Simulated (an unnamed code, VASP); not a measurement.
**One calculation of Cs, two programs**

```
CELL_PARAMETERS angstrom
-3.05820 3.05820 3.05820
3.05820 -3.05820 3.05820
3.05820 3.05820 -3.05820
ATOMIC_POSITIONS crystal
Cs 0.00000 0.00000 0.00000
```

Alike in both runs: task single point; functional r2SCAN; k mesh 8 × 8 × 8; no spin polarisation.

|  | VASP | unnamed code |
| --- | --- | --- |
| version | VASP 6.6.1 | unnamed code |
| potentials or method | VASP PAW PBE potentials, release 64 (Cs_sv) | PAW plane waves |
| plane-wave cutoff (eV) | 550 | 500 |
| occupations | fermi-dirac, width 0.1 eV | fermi-dirac |
| valence electrons in the cell | 9 | 9 |

The unnamed code gave:

* pressure (GPa): 0.2

Task: What did VASP give for the same quantities?

Result: Pressure (GPa): 0.1.

VASP's potentials were made for PBE, not for r2SCAN.

Spin-orbit coupling is off throughout.
